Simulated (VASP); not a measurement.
# V2SiN2 in VASP: a series of runs

The runs below take V2SiN2 through single point, relaxation of cell and atoms, with PBE.

Everything below comes from runs of VASP 6.6.1. Logs are shortened: lines on timing, memory, paths and dates and some standing lists are left out, and cuts for length are marked.

### 1 The cell of the first run

The typed cell holds 10 atoms: a = 4.163 Å, b = 4.268 Å, c = 7.139 Å, α = 83.31°, β = 89.94°, γ = 60.80°.

### 2 Single point, PBE

The input, INCAR:

```
PREC = Accurate
ENCUT = 520
EDIFF = 1E-6
ISMEAR = 0
SIGMA = 0.1
LREAL = False
LASPH = True
NELM = 100
ALGO = Normal
ISIF = 2
LWAVE = False
LCHARG = False
GGA = PE
NBANDS = 51
```

The input, KPOINTS:

```
Automatic mesh
0
Gamma
  4 4 4
```

The input, POSCAR:

```
V2SiN2
1.0
    4.1591790149      0.0656622055     -0.1558462257
    2.0261922053      3.7563892768      0.0471856923
    0.2627427123      0.7139711125      7.0983109288
V Si N
4 2 4
Direct
    0.7191853895      0.4607720256      0.9432860671
    0.5574903321      0.7950419465      0.4506588604
    0.1794262301      0.5396347085      0.2568641249
    0.3532244420      0.2045646974      0.7496586818
    0.9062044537      0.1344816460      0.3641448055
    0.0409315449      0.8656550553      0.8355558453
    0.6743812921      0.5693680633      0.2085348199
    0.8208112680      0.6844757255      0.7020714175
    0.2437783959      0.4312808521      0.9914571502
    0.5045666516      0.3147252799      0.4977682273
```

Potentials or basis: VASP PAW PBE potentials, release 64 (V_sv, Si, N).

On the command line:

```bash
> cat potpaw_PBE.64/V_sv/POTCAR potpaw_PBE.64/Si/POTCAR potpaw_PBE.64/N/POTCAR > POTCAR
> mpirun -np 1 vasp_std > vasp.out
```

OUTCAR:

```text
PREC = Accurate
   ENCUT = 520
   EDIFF = 1E-6
   ISMEAR = 0
   LREAL = False
   LASPH = True
   NELM = 100
   ISIF = 2
   GGA = PE

 ion  position               nearest neighbor table
   1  0.719  0.461  0.943-   7 1.99   8 2.02   9 2.07   9 2.15   6 2.44   6 2.55   6 2.71   4 2.72
                             4 2.76
   2  0.557  0.795  0.451-   8 1.99   7 2.02  10 2.16  10 2.19   5 2.41   5 2.54   5 2.62   3 2.72
                             3 2.76   4 2.78
   3  0.179  0.540  0.257-   9 1.99  10 2.02   7 2.07   7 2.15   5 2.44   5 2.55   5 2.71   2 2.72
                             2 2.76
   4  0.353  0.205  0.750-  10 1.99   9 2.02   8 2.15   8 2.19   6 2.41   6 2.53   6 2.62   1 2.72
                             1 2.76   2 2.78
   5  0.906  0.134  0.364-  10 1.79   7 1.84   2 2.41   3 2.44   2 2.54   3 2.55   2 2.62   3 2.71

   6  0.041  0.866  0.836-   8 1.79   9 1.84   4 2.41   1 2.44   4 2.53   1 2.55   4 2.62   1 2.71

   7  0.674  0.569  0.209-   5 1.84   1 1.99   2 2.02   3 2.07   3 2.15
   8  0.821  0.684  0.702-   6 1.79   2 1.99   1 2.02   4 2.15   4 2.19
   9  0.244  0.431  0.991-   6 1.84   3 1.99   4 2.02   1 2.07   1 2.15
  10  0.505  0.315  0.498-   5 1.79   4 1.99   3 2.02   2 2.16   2 2.19

  LATTYP: Found a triclinic cell.
 ALAT       =     4.2682715168
 B/A-ratio  =     0.9752462339
 C/A-ratio  =     1.6725655664
 COS(alpha) =     0.0011249518
 COS(beta)  =     0.1164797717
 COS(gamma) =     0.4877869229

  Lattice vectors:

 A1 = (  -2.0261922053,  -3.7563892768,  -0.0471856923)
 A2 = (  -4.1591790149,  -0.0656622055,   0.1558462257)
 A3 = (  -0.2627427123,  -0.7139711125,  -7.0983109288)

Analysis of symmetry for initial positions (statically):
=====================================================================
 Subroutine PRICEL returns:
 Original cell was already a primitive cell.

 Routine SETGRP: Setting up the symmetry group for a
 triclinic supercell.

 Subroutine GETGRP returns: Found  1 space group operations
 (whereof  1 operations were pure point group operations)
 out of a pool of  2 trial point group operations.

The static configuration has the point symmetry C_1 .

Analysis of symmetry for dynamics (positions and initial velocities):
=====================================================================
 Subroutine PRICEL returns:
 Original cell was already a primitive cell.

 Routine SETGRP: Setting up the symmetry group for a
 triclinic supercell.

 Subroutine GETGRP returns: Found  1 space group operations
 (whereof  1 operations were pure point group operations)
 out of a pool of  2 trial point group operations.

The dynamic configuration has the point symmetry C_1 .

 Subroutine INISYM returns: Found  1 space group operations
 (whereof  1 operations are pure point group operations),
 and found     1 'primitive' translations

----------------------------------------------------------------------------------------

                                     Primitive cell

  volume of cell :     109.7451

  direct lattice vectors                    reciprocal lattice vectors
     4.159179015  0.065662206 -0.155846226     0.242656221 -0.130941111  0.004188604
     2.026192205  3.756389277  0.047185692    -0.005260923  0.269388746 -0.026901261
     0.262742712  0.713971113  7.098310929     0.005362585 -0.004665613  0.141149372

  length of vectors
     4.162615722  4.268271517  7.138963967     0.275762870  0.270779710  0.141328237

  position of ions in fractional coordinates (direct lattice)
     0.719185389  0.460772026  0.943286067
     0.557490332  0.795041946  0.450658860
     0.179426230  0.539634709  0.256864125
     0.353224442  0.204564697  0.749658682
     0.906204454  0.134481646  0.364144805
     0.040931545  0.865655055  0.835555845
     0.674381292  0.569368063  0.208534820
     0.820811268  0.684475726  0.702071418
     0.243778396  0.431280852  0.991457150
     0.504566652  0.314725280  0.497768227

  ion indices of the primitive-cell ions
   primitive index   ion index
                 1           1
                 2           2
                 3           3
                 4           4
                 5           5
                 6           6
                 7           7
                 8           8
                 9           9
                10          10

----------------------------------------------------------------------------------------

 KPOINTS: Automatic mesh

Automatic generation of k-mesh.
 Grid dimensions read from file:
 generate k-points for:    4    4    4

 Generating k-lattice:

  Cartesian coordinates                     Fractional coordinates (reciprocal lattice)
     0.060664055 -0.032735278  0.001047151     0.250000000 -0.000000000  0.000000000
    -0.001315231  0.067347186 -0.006725315     0.000000000  0.250000000  0.000000000
     0.001340646 -0.001166403  0.035287343     0.000000000  0.000000000  0.250000000

  Length of vectors
[... 63 lines left out ...]
  Thomas-Fermi vector in A             =   2.588265
   LORBIT       =      0    0 simple, 1 ext, 2 COOP (PROOUT), +10 PAW based schemes
   GGA     = PE    functional components
   LHFCALC =     F    Hartree Fock is set to
   AEXX    =    0.0000 exact exchange contribution
   IVDW    =     0    specifies the selected vdW correction
   LEPSILON=     F    determine dielectric tensor
   LRPA    =     F    only Hartree local field effects (RPA)
 non-spin polarized calculation
 Gauss-broadening in eV      SIGMA  =   0.10
  energy-cutoff  :      520.00
  volume of cell :      109.75
 maximum number of plane-waves:      2970
 NGX is ok and might be reduce to    32

 number of electron      80.0000006 magnetization

 Free energy of the ion-electron system (eV)
  ---------------------------------------------------
  ext. energy  EPLUGINS =         0.00000000
  ---------------------------------------------------
  free energy    TOTEN  =       -84.96158123 eV

  energy without entropy =      -84.94326498  energy(sigma->0) =      -84.95242311

 E-fermi :   9.3147     XC(G=0): -12.1414

 val. band max:        9.3103724129   @ k =  -0.2500   0.2500   0.5000
 cond. band min:       9.3414892160   @ k =   0.5000   0.5000  -0.0000
 fundamental gap:      0.0311168032
 Fermi energy:         9.3146558671

 k-point     1 :       0.0000    0.0000    0.0000
  band No.  band energies     occupation
      1     -55.4190      2.00000
      2     -55.4063      2.00000
      3     -55.2419      2.00000
      4     -55.2205      2.00000
      5     -29.4617      2.00000
      6     -29.4265      2.00000
[... 43 lines left out ...]
     50      11.3578      0.00000
     51      11.6077      0.00000

 k-point     2 :       0.2500    0.0000    0.0000
  band No.  band energies     occupation
      1     -55.4147      2.00000
      2     -55.4056      2.00000
      3     -55.2438      2.00000
      4     -55.2231      2.00000
      5     -29.4779      2.00000
      6     -29.4609      2.00000
[... 43 lines left out ...]
     50      11.7524      0.00000
     51      11.9771      0.00000

 k-point     3 :       0.5000    0.0000    0.0000
  band No.  band energies     occupation
      1     -55.4082      2.00000
      2     -55.4069      2.00000
      3     -55.2458      2.00000
      4     -55.2257      2.00000
      5     -29.5123      2.00000
      6     -29.4753      2.00000
[... 43 lines left out ...]
     50      11.5246      0.00000
     51      12.0895      0.00000
[... 1027 lines left out ...]
 k-point    23 :       0.0000   -0.2500    0.2500
  band No.  band energies     occupation
      1     -55.4171      2.00000
      2     -55.4051      2.00000
      3     -55.2425      2.00000
      4     -55.2226      2.00000
      5     -29.4790      2.00000
      6     -29.4322      2.00000
[... 43 lines left out ...]
     50      11.7236      0.00000
     51      11.8326      0.00000

 k-point    24 :       0.2500   -0.2500    0.2500
  band No.  band energies     occupation
      1     -55.4127      2.00000
      2     -55.4044      2.00000
      3     -55.2444      2.00000
      4     -55.2252      2.00000
      5     -29.4819      2.00000
      6     -29.4772      2.00000
[... 43 lines left out ...]
     50      11.9240      0.00000
     51      12.1723      0.00000

 [... further k-points ...]

------------------------ aborting loop because EDIFF is reached ----------------------------------------

  FORCE on cell =-STRESS in cart. coord.  units (eV):
  Direction    XX          YY          ZZ          XY          YZ          ZX
  --------------------------------------------------------------------------------------
  -------------------------------------------------------------------------------------
  Total        0.2092086      0.1303889      0.4429626      0.0024208      0.0833254     -0.0317735
  in kB        3.0542535      1.9035579      6.4668461      0.0353408      1.2164735     -0.4638643
  external PRESSURE =       3.8082191 kB  Pullay stress =       0.0000000 kB

 VOLUME and BASIS-vectors are now :
 -----------------------------------------------------------------------------
  energy-cutoff  :      520.00
  volume of cell :      109.75
      direct lattice vectors                 reciprocal lattice vectors
     4.159179015  0.065662206 -0.155846226     0.242656221 -0.130941111  0.004188604
     2.026192205  3.756389277  0.047185692    -0.005260923  0.269388746 -0.026901261
     0.262742712  0.713971113  7.098310929     0.005362585 -0.004665613  0.141149372

 POSITION                                       TOTAL-FORCE (eV/Angst)
 -----------------------------------------------------------------------------------
      4.17268      2.45154      6.60540         0.000647     -0.015541      0.005752
      4.04802      3.34485      3.14955        -0.002824      0.014162      0.008637
      1.90716      2.22225      1.82080         0.001327      0.007677     -0.008985
      2.08058      1.32685      5.27591        -0.007256     -0.014318     -0.007225
      4.13723      0.82466      2.44993        -0.004133      0.002806      0.002221
      2.14376      3.85099      5.96550        -0.002906     -0.002911     -0.000413
      4.01331      2.33194      1.40201        -0.008929     -0.002039     -0.007134
      4.98524      3.12631      4.88790         0.013549      0.012893     -0.010493
      2.14827      2.34394      7.02003        -0.009356     -0.000183      0.010938
      2.86706      1.57075      3.46953         0.019881     -0.002545      0.006702
 -----------------------------------------------------------------------------------
    total drift:                                0.000362     -0.000134      0.000692

  FREE ENERGIE OF THE ION-ELECTRON SYSTEM (eV)
  ---------------------------------------------------
  free  energy   TOTEN  =       -84.9615812263 eV

  energy  without entropy=      -84.9432649847  energy(sigma->0) =      -84.95242311
```

Wall time 7.3 min (1 thread of Intel Xeon 8259CL, shared host); peak memory 0.32 GiB.

Results:

- Free energy: -84.9616 eV
- Pressure: 0.4 GPa
- Largest force: 0.021 eV/Å
- Band gap on the k mesh: zero (bands 40 and 41 overlap by 0.28 eV)

Forces on the atoms (eV/Å):
```
V    0.001 -0.016  0.006
V   -0.003  0.014  0.009
V    0.001  0.008 -0.009
V   -0.007 -0.014 -0.007
Si  -0.004  0.003  0.002
Si  -0.003 -0.003  0.000
N   -0.009 -0.002 -0.007
N    0.014  0.013 -0.010
N   -0.009  0.000  0.011
N    0.020 -0.003  0.007
```

Levels at points of the mesh, in eV from the Fermi level:
```tsv
k point	band 37	band 38	band 39	band 40	band 41	band 42	band 43	band 44
(0.00, 0.00, 0.00)	-1.79	-1.25	-0.94	-0.67	0.57	0.63	0.81	0.89
(0.50, 0.00, 0.00)	-0.95	-0.64	-0.32	0.03	0.14	0.56	0.71	0.92
(0.00, 0.50, 0.00)	-0.95	-0.72	-0.32	-0.18	-0.04	0.39	0.68	0.76
(0.50, 0.50, 0.00)	-0.95	-0.64	-0.32	0.03	0.14	0.56	0.71	0.92
(0.00, 0.00, 0.50)	-1.93	-1.87	-1.07	-0.26	0.51	0.61	0.87	1.01
(0.50, 0.00, 0.50)	-0.83	-0.69	-0.48	0.11	0.23	0.34	0.81	0.89
(0.00, 0.50, 0.50)	-0.98	-0.73	-0.35	-0.27	-0.17	0.35	0.39	0.78
(0.50, 0.50, 0.50)	-0.83	-0.68	-0.49	0.10	0.23	0.34	0.81	0.89
```

Caveat: the k points lie up to 0.43 Å⁻¹ apart; the run has no spin polarisation.

### 3 Single point, PBE

This run uses another cell than the first one, of the same volume but with other edges.

The input, INCAR:

```
SYSTEM = V2SiN2
PREC = Accurate
ENCUT = 520
EDIFF = 1E-6
ISMEAR = 0
SIGMA = 0.1
LREAL = .False.
LASPH = .True.
NELM = 80
ALGO = Normal
ISIF = 2
LWAVE = .False.
LCHARG = .False.
GGA = PE
NBANDS = 51
```

The input, KPOINTS:

```
regular mesh
0
Gamma
  6 6 4
  0 0 0
```

The input, POSCAR:

```
V2SiN2
1.0
    3.7244928556     -2.0823852617     -0.0028283018
    3.7244928556      2.0823852617     -0.0028283018
   -0.9530456267      0.0000000000      7.0730547222
V Si N
4 2 4
Direct
    0.2807030050      0.1793403893      0.6563882024
    0.4429842984      0.3529557434      0.1494628185
    0.8206596107      0.7192969950      0.3436117976
    0.6470442566      0.5570157016      0.8505371815
    0.0940722884      0.0411325699      0.2354042578
    0.9588674301      0.9059277116      0.7645957422
    0.3263923583      0.2438339213      0.3915196469
    0.1790885931      0.5050355710      0.8977816479
    0.7561660787      0.6736076417      0.6084803531
    0.4949644290      0.8209114069      0.1022183521
```

Potentials or basis: VASP PAW PBE potentials, release 64 (V_sv, Si, N).

On the command line:

```bash
> cat potpaw_PBE.64/V_sv/POTCAR potpaw_PBE.64/Si/POTCAR potpaw_PBE.64/N/POTCAR > POTCAR
> mpirun -np 1 vasp_std > vasp.out
```

Wall time 7.6 min (1 thread of Intel Xeon 8259CL, shared host); peak memory 0.35 GiB.

The run converged. Its results:

```
Free energy            : -84.9522 eV
Pressure               : 0.4 GPa
Largest force          : 0.038 eV/Å
Band gap on the k mesh : zero (bands 40 and 41 overlap by 0.26 eV)
```

Forces in eV/Å, atoms in the order of the input:
```
V   -0.016  0.006 -0.034
V    0.022 -0.019  0.013
V    0.016  0.006  0.034
V   -0.022 -0.019 -0.013
Si  -0.010  0.008 -0.010
Si   0.010  0.008  0.010
N    0.015 -0.015  0.027
N    0.001  0.020  0.002
N   -0.015 -0.015 -0.027
N   -0.001  0.020 -0.002
```

Stress tensor (GPa, compression positive):
```
 0.22  0.00 -0.02
 0.00  0.48  0.00
-0.02  0.00  0.51
```

Levels at points of the mesh, in eV from the Fermi level:
| k point | band 36 | band 37 | band 38 | band 39 | band 40 | band 41 | band 42 | band 43 | band 44 | band 45 |
| --- | --- | --- | --- | --- | --- | --- | --- | --- | --- | --- |
| (0.00, 0.00, 0.00) | -2.16 | -1.77 | -1.22 | -0.90 | -0.64 | 0.60 | 0.65 | 0.84 | 0.91 | 1.25 |
| (0.50, 0.00, 0.00) | -1.21 | -0.92 | -0.61 | -0.29 | 0.05 | 0.17 | 0.59 | 0.74 | 0.95 | 1.26 |
| (0.50, 0.50, 0.00) | -1.40 | -0.92 | -0.70 | -0.27 | -0.15 | 0.00 | 0.42 | 0.72 | 0.78 | 0.93 |
| (0.00, 0.00, 0.50) | -2.33 | -1.90 | -1.84 | -1.04 | -0.22 | 0.54 | 0.63 | 0.90 | 1.04 | 1.28 |
| (0.50, 0.00, 0.50) | -1.15 | -0.81 | -0.65 | -0.45 | 0.13 | 0.26 | 0.37 | 0.84 | 0.91 | 1.15 |
| (0.50, 0.50, 0.50) | -1.79 | -0.95 | -0.70 | -0.32 | -0.24 | -0.12 | 0.38 | 0.41 | 0.82 | 0.96 |

Caveat: the run has no spin polarisation.

### 4 Relaxation of cell and atoms, PBE

This run uses another cell than the first one, of the same volume but with other edges.

The input, INCAR:

```
ALGO     = Normal         # electronic algorithm
EDIFF    = 1E-6           # SCF threshold, eV
EDIFFG   = -0.04          # ionic threshold
ENCUT    = 600            # plane-wave cutoff, eV
GGA      = PE             # functional
IBRION   = 2              # ionic algorithm
ISIF     = 3              # what is computed and relaxed
ISMEAR   = 0              # smearing method
LASPH    = True           # aspherical terms in the spheres
LCHARG   = False          # write CHGCAR
LREAL    = False          # projectors in reciprocal space
LWAVE    = False          # write WAVECAR
NELM     = 60             # most SCF steps
NSW      = 90             # ionic steps
PREC     = Accurate       # precision mode
SIGMA    = 0.1            # smearing width, eV
```

The input, KPOINTS:

```
k-points
0
Gamma
  6 6 4
```

The input, POSCAR:

```
V2SiN2
1.0
    3.7260419966     -2.0813078610      0.0000000000
    3.7260419966      2.0813078610      0.0000000000
   -0.9480688683      0.0000000000      7.0757311951
V Si N
4 2 4
Direct
    0.2810600557      0.1799574151      0.6565642583
    0.4427551131      0.3525322786      0.1491914650
    0.8200425849      0.7189399443      0.3434357417
    0.6474677214      0.5572448869      0.8508085350
    0.0940409915      0.0406860997      0.2357055199
    0.9593139003      0.9059590085      0.7642944801
    0.3258641531      0.2437493554      0.3913155055
    0.1794341772      0.5052869935      0.8977789080
    0.7562506446      0.6741358469      0.6086844945
    0.4947130065      0.8205658228      0.1022210920
```

On the command line:

```bash
> cat potpaw_PBE.64/V_sv/POTCAR potpaw_PBE.64/Si/POTCAR potpaw_PBE.64/N/POTCAR > POTCAR
> mpirun -np 1 vasp_std > vasp.out
```

Run time: 15 min. Hardware: 1 thread of AMD EPYC 7R43 (Zen 3), shared host; peak memory 0.41 GiB.

The run converged. Its results:

* Free energy: -84.9584 eV
* Relaxed volume: 11.00 Å³/atom
* Relaxed cell: a = 4.269 Å, b = 4.269 Å, c = 7.146 Å, α = 96.67°, β = 96.67°, γ = 58.41°
* Space group after relaxing (to 0.1 Å): C2 (No. 5)
* Energy gained by relaxing: 0.1 meV/atom
* Ionic steps: 3
* Pressure after relaxing: -0.2 GPa
* Largest force after relaxing: 0.026 eV/Å
* Band gap on the k mesh: zero (bands 40 and 41 overlap by 0.26 eV)

Forces on the atoms (eV/Å):
```
V   -0.010  0.000 -0.023
V    0.011  0.004  0.019
V    0.010  0.000  0.023
V   -0.011  0.004 -0.019
Si   0.017 -0.004 -0.019
Si  -0.017 -0.004  0.019
N   -0.004 -0.016  0.004
N   -0.006  0.016 -0.014
N    0.004 -0.016 -0.004
N    0.006  0.016  0.014
```

Stress tensor (GPa, compression positive):
```
-0.26  0.00 -0.07
 0.00 -0.05  0.00
-0.07  0.00 -0.15
```

The path:
```csv
step,energy change (eV),largest force (eV/Å),pressure (GPa),volume (Å³)
1,0.0000,0.0465,0.34,109.75
2,-0.0003,0.0484,-0.50,110.11
3,-0.0005,0.0256,-0.15,109.97
```

Final structure:
```xyz
10
Lattice="3.7266 -2.0834 -0.0008 3.7266 2.0834 -0.0008 -0.9496 0.0000 7.0821" Properties=species:S:1:pos:R:3 pbc="T T T"
V     1.0937   -0.2107    4.6485
V     2.8228   -0.1886    1.0569
V     5.4099   -0.2107    2.4322
V     3.6808   -0.1886    6.0237
Si    0.2777   -0.1105    1.6686
Si    6.2259   -0.1105    5.4120
N     1.7512   -0.1718    2.7718
N     1.6988    0.6797    6.3575
N     4.7524   -0.1718    4.3088
N     4.8048    0.6797    0.7231
```

Levels at points of the mesh, in eV from the Fermi level:
```tsv
k point	band 36	band 37	band 38	band 39	band 40	band 41	band 42	band 43	band 44	band 45
(0.00, 0.00, 0.00)	-2.16	-1.77	-1.22	-0.90	-0.64	0.59	0.65	0.83	0.91	1.25
(0.50, 0.00, 0.00)	-1.21	-0.92	-0.61	-0.29	0.05	0.17	0.59	0.74	0.94	1.26
(0.50, 0.50, 0.00)	-1.39	-0.92	-0.69	-0.27	-0.15	-0.01	0.42	0.72	0.78	0.92
(0.00, 0.00, 0.50)	-2.33	-1.90	-1.84	-1.04	-0.22	0.54	0.63	0.90	1.03	1.27
(0.50, 0.00, 0.50)	-1.15	-0.80	-0.65	-0.45	0.12	0.26	0.37	0.84	0.91	1.15
(0.50, 0.50, 0.50)	-1.79	-0.94	-0.70	-0.32	-0.24	-0.12	0.38	0.41	0.81	0.96
```

Caveat: the run has no spin polarisation.

### 5 Overview

```tsv
task	cell	k mesh	cutoff (eV)	gap on the mesh (eV)	pressure (GPa)	largest force (eV/Å)
single point	a = 4.163, b = 4.268, c = 7.139 Å, angles 83.3, 89.9, 60.8°, 10 atoms, atomic positions A	4 × 4 × 4	520	none	0.4	0.02
single point	a = 4.267, b = 4.267, c = 7.137 Å, angles 96.7, 96.7, 58.4°, 10 atoms, atomic positions B	6 × 6 × 4	520	none	0.4	0.04
relaxation of cell and atoms	relaxed from a = 4.268, b = 4.268, c = 7.139 Å, angles 96.7, 96.7, 58.4°, 10 atoms, atomic positions C	6 × 6 × 4	600	none	-0.2	0.03
```

Alike in all rows: level PBE; potentials or basis VASP PAW PBE potentials, release 64 (V_sv, Si, N); no spin polarisation; smearing gaussian 0.1 eV.

Caveats: some runs use coarse meshes; the run has no spin polarisation.

Absolute energies hang on the potentials; compare differences alone.

The gap in the log of VASP goes by the Fermi energy; the results here count the filled bands.